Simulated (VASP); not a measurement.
Crystal: Hf3N2.

```
Hf N
1.0
     1.59943    0.92343    7.75484
    -1.59943    0.92343    7.75484
     0.00000   -1.84686    7.75484
Hf N
3 2
Cartesian
  0.0000 0.0000 18.1328
  0.0000 0.0000 5.1317
  0.0000 0.0000 0.0000
  0.0000 0.0000 14.2359
  0.0000 0.0000 9.0286
```

```yaml
Program: VASP 6.6.1
Task: relaxation of cell and atoms
Functional: LDA
Potentials_or_basis: VASP PAW LDA potentials, release 64 (Hf_pv, N)
Cutoff: 600 eV
k_mesh: 12 × 12 × 12
Occupations: gaussian, width 0.1 eV
Spin: no spin polarisation
```

At the start: pressure -8.3 GPa; volume 13.74 Å³/atom.

Where does the relaxation end?

Over 10 steps the energy falls by 15.3 meV/atom and the volume is 13.27 Å³/atom (-3.5 %); space group R-3m (No. 166, to 0.1 Å) before and after.

Step by step:
| step | energy change (eV) | largest force (eV/Å) | pressure (GPa) | volume (Å³) |
| --- | --- | --- | --- | --- |
| 1 | 0.0000 | 0.4523 | -8.30 | 68.72 |
| 2 | 0.1928 | 0.5460 | 20.11 | 61.88 |
| 3 | -0.0704 | 0.2611 | 0.08 | 66.30 |
| 4 | -0.0704 | 0.2621 | 0.27 | 66.24 |
| 5 | -0.0761 | 0.0884 | 0.12 | 66.30 |
| 6 | -0.0766 | 0.0344 | 0.06 | 66.33 |
| 7 | -0.0767 | 0.0052 | -0.15 | 66.37 |
| 8 | -0.0767 | 0.0081 | -0.13 | 66.37 |
| 9 | -0.0767 | 0.0041 | 0.11 | 66.29 |
| 10 | -0.0767 | 0.0036 | 0.01 | 66.33 |

Final structure:
```cif
data_structure
_symmetry_space_group_name_H-M 'P 1'
_symmetry_Int_Tables_number 1
_cell_length_a 7.8567
_cell_length_b 7.8567
_cell_length_c 7.8567
_cell_angle_alpha 23.248
_cell_angle_beta 23.248
_cell_angle_gamma 23.248
_cell_volume 66.33
loop_
_atom_site_label
_atom_site_type_symbol
_atom_site_fract_x
_atom_site_fract_y
_atom_site_fract_z
_atom_site_occupancy
Hf1 Hf 0.77872 0.77872 0.77872 1
Hf2 Hf 0.22128 0.22128 0.22128 1
Hf3 Hf 0.00000 0.00000 0.00000 1
N1 N 0.61102 0.61102 0.61102 1
N2 N 0.38898 0.38898 0.38898 1
```

The LDA cell relaxation behind this (5 atoms in its input) took 1.9 h of wall time on one MPI rank of Intel Xeon Platinum 8488C (Sapphire Rapids). The command was `mpirun -np 1 vasp_std > vasp.out`. The host was shared, so the time is rough.
